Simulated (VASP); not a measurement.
# Zn16Se3S13 (P1) in VASP: single point with PBEsol

Aim: the single point of Zn16Se3S13 with PBEsol.

Everything below comes from runs of VASP 6.6.1. Logs are shortened: lines on timing, memory, paths and dates and some standing lists are left out, and cuts for length are marked.

## (1) The cell of the first run

The typed cell holds 64 atoms: a = 10.815 Å, b = 10.815 Å, c = 10.815 Å, α = 90.00°, β = 90.00°, γ = 90.00°.

## (2) Single point, PBEsol

File INCAR:

```
SYSTEM = Zn16Se3S13
ALGO     = Normal         ! electronic algorithm
EDIFF    = 1E-6           ! SCF threshold, eV
ENCUT    = 500            ! plane-wave cutoff, eV
GGA      = PS             ! functional
GGA_COMPAT= .False.      
ISIF     = 2              ! what is computed and relaxed
ISMEAR   = -1             ! smearing method
ISYM     = -1           
LASPH    = .True.         ! aspherical terms in the spheres
LCHARG   = .False.        ! write CHGCAR
LREAL    = Auto         
LWAVE    = .False.        ! write WAVECAR
NBANDS   = 326            ! bands
NELM     = 120            ! most SCF steps
PREC     = Accurate       ! precision mode
SIGMA    = 0.05           ! smearing width, eV
```

File KPOINTS:

```
explicit points
1
Reciprocal
  0.25000000   0.25000000   0.25000000 1
```

File POSCAR:

```
Zn16Se3S13
1.0
   10.8151273840      0.0000000000      0.0000000000
    0.0000000000     10.8151273840      0.0000000000
    0.0000000000      0.0000000000     10.8151273840
Zn S Se
32 26 6
Direct
    0.0006900000      0.0004040000      0.9999420000
    0.9997220000      0.0010910000      0.4999010000
    0.9997000000      0.4913170000      0.0008460000
    0.0009500000      0.5007850000      0.5008630000
    0.5048970000      0.9967860000      0.0052840000
    0.4950910000      0.9951040000      0.5057160000
    0.5000430000      0.5012210000      0.0000130000
    0.5007570000      0.5007120000      0.4998540000
    0.2457930000      0.2541310000      0.0058080000
    0.2450080000      0.2546890000      0.5058780000
    0.2539070000      0.7536590000      0.9944590000
    0.2494680000      0.7486370000      0.4989020000
    0.7507630000      0.2502940000      0.9988990000
    0.7554580000      0.2545380000      0.4944450000
    0.7464270000      0.7533450000      0.0064190000
    0.7548220000      0.7448960000      0.5061720000
    0.2445940000      0.9952920000      0.2454940000
    0.2454670000      0.9973050000      0.7457010000
    0.2544900000      0.4953390000      0.2560820000
    0.2493760000      0.5018170000      0.7513120000
    0.7547180000      0.0061430000      0.2476000000
    0.7557210000      0.9953740000      0.7561350000
    0.7511970000      0.5013970000      0.2497940000
    0.7462690000      0.4955360000      0.7458040000
    0.0011060000      0.2505190000      0.2508740000
    0.9992270000      0.2496820000      0.7505500000
    0.9946230000      0.7540050000      0.2552730000
    0.0056910000      0.7531250000      0.7464590000
    0.5056440000      0.2543020000      0.2463500000
    0.4991360000      0.2599610000      0.7510310000
    0.4947500000      0.7441900000      0.2468530000
    0.5010170000      0.7492340000      0.7510860000
    0.1224220000      0.1250340000      0.1252490000
    0.1219380000      0.1251950000      0.6251640000
    0.1261130000      0.6244700000      0.6239850000
    0.6277270000      0.1266000000      0.1238880000
    0.6239020000      0.6233060000      0.1256000000
    0.6236730000      0.6234990000      0.6255530000
    0.3763230000      0.3762220000      0.1251300000
    0.3732790000      0.3792660000      0.6249360000
    0.3747430000      0.8734940000      0.1241470000
    0.3717740000      0.8700150000      0.6270890000
    0.8736550000      0.3724330000      0.1266840000
    0.8765220000      0.3749810000      0.6241090000
    0.8753040000      0.8774640000      0.1253040000
    0.8775780000      0.8749250000      0.6252290000
    0.3747880000      0.6233690000      0.3768670000
    0.3760550000      0.6244920000      0.8740910000
    0.8779440000      0.1262930000      0.3741880000
    0.8765230000      0.1252460000      0.8765290000
    0.8750170000      0.6232440000      0.3766490000
    0.1233880000      0.3750530000      0.3764560000
    0.1251380000      0.3735420000      0.8735480000
    0.1235720000      0.8747350000      0.3766340000
    0.1247290000      0.8762230000      0.8743770000
    0.6264270000      0.3777430000      0.3740240000
    0.6253480000      0.3766560000      0.8770440000
    0.6251170000      0.8733600000      0.8764460000
    0.1259920000      0.6251360000      0.1267210000
    0.6280050000      0.1264820000      0.6266710000
    0.3723120000      0.1264330000      0.3738220000
    0.3738240000      0.1248140000      0.8764910000
    0.8740860000      0.6250730000      0.8743490000
    0.6265200000      0.8722610000      0.3740690000
```

Potentials or basis: VASP PAW PBE potentials, release 64 (Zn, S, Se).

Command:

```console
> cat potpaw_PBE.64/Zn/POTCAR potpaw_PBE.64/S/POTCAR potpaw_PBE.64/Se/POTCAR > POTCAR
> mpirun -np 1 vasp_std > vasp.out
```

OUTCAR:

```text
SYSTEM = Zn16Se3S13
   EDIFF = 1E-6
   ENCUT = 500
   GGA = PS
   ISIF = 2
   ISMEAR = -1
   ISYM = -1
   LASPH = .True.
   LREAL = Auto
   NELM = 120
   PREC = Accurate

 ion  position               nearest neighbor table
   1  0.001  0.000  1.000-  33 2.32  50 2.33  45 2.33  55 2.33
   2  1.000  0.001  0.500-  34 2.32  49 2.33  54 2.33  46 2.33
   3  1.000  0.491  0.001-  53 2.31  43 2.32  63 2.41  59 2.41
   4  0.001  0.501  0.501-  35 2.32  52 2.33  51 2.33  44 2.33
   5  0.505  0.997  0.005-  36 2.32  41 2.33  58 2.33  62 2.42
   6  0.495  0.995  0.506-  42 2.31  60 2.41  64 2.41  61 2.41
[... 56 lines left out ...]
  63  0.874  0.625  0.874-  24 2.41   3 2.41  28 2.42  15 2.42
  64  0.627  0.872  0.374-   6 2.41  31 2.42  16 2.42  21 2.43

IMPORTANT INFORMATION: All symmetrisations will be switched off!
NOSYMM: (Re-)initialisation of all symmetry stuff for point group C_1.

----------------------------------------------------------------------------------------

                                     Primitive cell

  volume of cell :    1265.0128

  direct lattice vectors                    reciprocal lattice vectors
    10.815127384  0.000000000  0.000000000     0.092463081  0.000000000  0.000000000
     0.000000000 10.815127384  0.000000000     0.000000000  0.092463081  0.000000000
     0.000000000  0.000000000 10.815127384     0.000000000  0.000000000  0.092463081

  length of vectors
    10.815127384 10.815127384 10.815127384     0.092463081  0.092463081  0.092463081

  position of ions in fractional coordinates (direct lattice)
     0.000690000  0.000404000  0.999942000
     0.999722000  0.001091000  0.499901000
     0.999700000  0.491317000  0.000846000
     0.000950000  0.500785000  0.500863000
     0.504897000  0.996786000  0.005284000
     0.495091000  0.995104000  0.505716000
[... 56 lines left out ...]
     0.874086000  0.625073000  0.874349000
     0.626520000  0.872261000  0.374069000

  ion indices of the primitive-cell ions
   primitive index   ion index
                 1           1
                 2           2
                 3           3
                 4           4
                 5           5
                 6           6
[... 56 lines left out ...]
                63          63
                64          64

----------------------------------------------------------------------------------------

 KPOINTS: explicit points

Read explicit list of k-points.

 Found      1 k-points:

 Following reciprocal coordinates:
            Coordinates               Weight
  0.250000  0.250000  0.250000      1.000000
   k-points           NKPTS =      1   k-points in BZ     NKDIM =      1   number of bands    NBANDS=    326
   number of dos      NEDOS =    301   number of ions     NIONS =     64
   total plane-waves  NPLWV = 512000
   dimension x,y,z NGX =    80 NGY =   80 NGZ =   80
   dimension x,y,z NGXF=   160 NGYF=  160 NGZF=  160
   ions per type =              32  26   6
   NGX,Y,Z   is equivalent  to a cutoff of  12.30, 12.30, 12.30 a.u.
   NGXF,Y,Z  is equivalent  to a cutoff of  24.59, 24.59, 24.59 a.u.
 SYSTEM =  Zn16Se3S13
   PREC   = accura    normal or accurate (medium, high low for compatibility)
   ISTART =      0    job   : 0-new  1-cont  2-samecut
   ICHARG =      2    charge: 1-file 2-atom 10-const
   ISPIN  =      1    spin polarized calculation?
   LNONCOLLINEAR =      F non collinear calculations
   LSORBIT =      F    spin-orbit coupling
   LASPH  =      T    aspherical Exc in radial PAW
   ENCUT  =  500.0 eV  36.75 Ry    6.06 a.u.  19.72 19.72 19.72*2*pi/ulx,y,z
   NELM   =    120;   NELMIN=  2; NELMDL= -5     # of ELM steps
   EDIFF  = 0.1E-05   stopping-criterion for ELM
   LREAL  =      T    real-space projection
   EDIFFG = 0.1E-04   stopping-criterion for IOM
   NSW    =      0    number of steps for IOM
   IBRION =     -1    ionic relax: 0-MD 1-quasi-New 2-CG
   NFREE  =      0    steps in history (QN), initial steepest desc. (CG)
   ISIF   =      2    stress and relaxation
   ISYM   =     -1    0-nonsym 1-usesym 2-fastsym
   POTIM  = 0.5000    time-step for ionic-motion
   TEBEG  =    0.0;   TEEND  =   0.0 temperature during run
   PSTRESS=    0.0 pullay stress
   NELECT =     576.0000    total number of electrons
   NUPDOWN=      -1.0000    fix difference up-down
   EMIN   =  10.00;   EMAX   =-10.00  energy-range for DOS
   EFERMI =   0.00;   METHOD = LEGACY
   ISMEAR =    -1;   SIGMA  =   0.05  broadening in eV -4-tet -1-fermi 0-gaus
   EFERMI_NEDOS =   21; number of points for ismear=-14 and -15
   IALGO  =     38    algorithm
   IMIX   =      4    mixing-type and parameters
     AMIX     =   0.40;   BMIX     =  1.00
     AMIX_MAG =   1.60;   BMIX_MAG =  1.00
  volume/ion in A,a.u.               =      19.77       133.39
  Fermi-wavevector in a.u.,A,eV,Ry     =   1.259459  2.380032 21.582063  1.586237
  Thomas-Fermi vector in A             =   2.393018
   LORBIT       =      0    0 simple, 1 ext, 2 COOP (PROOUT), +10 PAW based schemes
   GGA     = PS    functional components
   LHFCALC =     F    Hartree Fock is set to
   AEXX    =    0.0000 exact exchange contribution
   IVDW    =     0    specifies the selected vdW correction
   LEPSILON=     F    determine dielectric tensor
   LRPA    =     F    only Hartree local field effects (RPA)
 non-spin polarized calculation
  energy-cutoff  :      500.00
  volume of cell :     1265.01
 maximum number of plane-waves:     32132
 NGX is ok and might be reduce to    80

 number of electron     576.0000144 magnetization

 Free energy of the ion-electron system (eV)
  ---------------------------------------------------
  ext. energy  EPLUGINS =         0.00000000
  ---------------------------------------------------
  free energy    TOTEN  =      -237.66321898 eV

  energy without entropy =     -237.66321898  energy(sigma->0) =     -237.66321898

 E-fermi :   3.2686     XC(G=0):  -9.9081

 val. band max:        2.0391110584   @ k =   0.2500   0.2500   0.2500
 cond. band min:       4.9180698845   @ k =   0.2500   0.2500   0.2500
 fundamental gap:      2.8789588261
 Fermi energy:         3.2685593887

 k-point     1 :       0.2500    0.2500    0.2500
  band No.  band energies     occupation
      1     -11.0951      2.00000
      2     -10.8196      2.00000
      3     -10.8089      2.00000
      4     -10.7818      2.00000
      5     -10.5885      2.00000
      6     -10.5780      2.00000
[... 292 lines left out ...]
    299       6.0559      0.00000
    300       6.1041      0.00000
 [bands above 300 left out]

------------------------ aborting loop because EDIFF is reached ----------------------------------------

  FORCE on cell =-STRESS in cart. coord.  units (eV):
  Direction    XX          YY          ZZ          XY          YZ          ZX
  --------------------------------------------------------------------------------------
  -------------------------------------------------------------------------------------
  Total        1.6546495      1.6547300      1.5815729     -2.0798586     -2.2451207     -2.1836781
  in kB        2.0956641      2.0957660      2.0031103     -2.6342045     -2.8435140     -2.7656950
  external PRESSURE =       2.0648468 kB  Pullay stress =       0.0000000 kB

 VOLUME and BASIS-vectors are now :
 -----------------------------------------------------------------------------
  energy-cutoff  :      500.00
  volume of cell :     1265.01
      direct lattice vectors                 reciprocal lattice vectors
    10.815127384  0.000000000  0.000000000     0.092463081  0.000000000  0.000000000
     0.000000000 10.815127384  0.000000000     0.000000000  0.092463081  0.000000000
     0.000000000  0.000000000 10.815127384     0.000000000  0.000000000  0.092463081

 POSITION                                       TOTAL-FORCE (eV/Angst)
 -----------------------------------------------------------------------------------
      0.00746      0.00437     10.81450         0.003122      0.005545     -0.004428
     10.81212      0.01180      5.40649        -0.001626      0.005932     -0.004550
     10.81188      5.31366      0.00915         0.003011     -0.015014     -0.003019
      0.01027      5.41605      5.41690        -0.006067     -0.005779     -0.000641
      5.46053     10.78037      0.05715         0.008454      0.004953      0.000435
      5.35447     10.76218      5.46938        -0.005255      0.001734      0.003307
[... 56 lines left out ...]
      9.45335      6.76024      9.45620        -0.001192      0.009099     -0.001221
      6.77589      9.43361      4.04560         0.005887     -0.004471     -0.008383
 -----------------------------------------------------------------------------------
    total drift:                                0.019182      0.015272     -0.005452

  FREE ENERGIE OF THE ION-ELECTRON SYSTEM (eV)
  ---------------------------------------------------
  free  energy   TOTEN  =      -237.6632189805 eV

  energy  without entropy=     -237.6632189804  energy(sigma->0) =     -237.66321898
```

Wall time 66 min (1 thread of Intel Xeon 8259CL, shared host); peak memory 1.1 GiB.

Results:

* Free energy: -237.6632 eV
* Pressure: 0.2 GPa
* Largest force: 0.016 eV/Å
* Band gap on the k mesh: 2.88 eV

Forces in eV/Å, atoms in the order of the input:
```
Zn   0.003  0.006 -0.004
Zn  -0.002  0.006 -0.005
Zn   0.003 -0.015 -0.003
Zn  -0.006 -0.006 -0.001
Zn   0.008  0.005  0.000
Zn  -0.005  0.002  0.003
Zn   0.000 -0.007 -0.002
Zn  -0.003 -0.011  0.000
Zn   0.001  0.004  0.003
Zn  -0.003  0.003  0.006
Zn   0.005 -0.003 -0.007
Zn   0.000 -0.005 -0.002
Zn   0.002  0.005 -0.003
Zn   0.003  0.006 -0.008
Zn   0.001 -0.001  0.002
Zn  -0.003 -0.005  0.008
Zn   0.003  0.001 -0.005
Zn  -0.001  0.006 -0.008
Zn   0.000 -0.012  0.003
Zn  -0.002 -0.007  0.004
Zn   0.005  0.009 -0.004
Zn   0.001  0.001  0.001
Zn   0.000 -0.004 -0.002
Zn  -0.004 -0.013 -0.002
Zn   0.003  0.006 -0.003
Zn  -0.002  0.000 -0.002
Zn   0.001 -0.001  0.001
Zn   0.003 -0.002 -0.001
Zn   0.006  0.001 -0.006
Zn   0.001  0.008 -0.005
Zn   0.000 -0.006 -0.003
Zn   0.003 -0.008 -0.001
S   -0.012 -0.007  0.005
S   -0.001 -0.008  0.006
S    0.000  0.002 -0.003
S   -0.010 -0.006  0.002
S    0.001  0.006 -0.002
S    0.001  0.013 -0.003
S   -0.003  0.005  0.004
S    0.009  0.008  0.001
S   -0.003  0.002  0.005
S    0.000  0.002  0.001
S   -0.008 -0.006  0.013
S    0.008  0.003  0.004
S   -0.004 -0.005  0.001
S    0.001  0.002  0.001
S   -0.002  0.016  0.001
S    0.000  0.003 -0.001
S    0.001 -0.008  0.009
S   -0.004 -0.003  0.000
S    0.006  0.001 -0.005
S   -0.001  0.004 -0.002
S   -0.003  0.008  0.003
S    0.002 -0.005  0.002
S   -0.008  0.002  0.003
S   -0.001  0.003  0.007
S    0.008  0.000  0.004
S   -0.004  0.003 -0.001
Se   0.003  0.009  0.000
Se   0.000 -0.005  0.003
Se  -0.001  0.001 -0.003
Se  -0.003 -0.009  0.003
Se  -0.001  0.009 -0.001
Se   0.006 -0.004 -0.008
```

Stress tensor (GPa, compression positive):
```
 0.21 -0.26 -0.28
-0.26  0.21 -0.28
-0.28 -0.28  0.20
```

Caveat: the PAW data sets were made with another functional, which shifts forces and pressure a little; a shifted mesh leaves out Γ, where band edges can lie. A k mesh can miss the band edges.
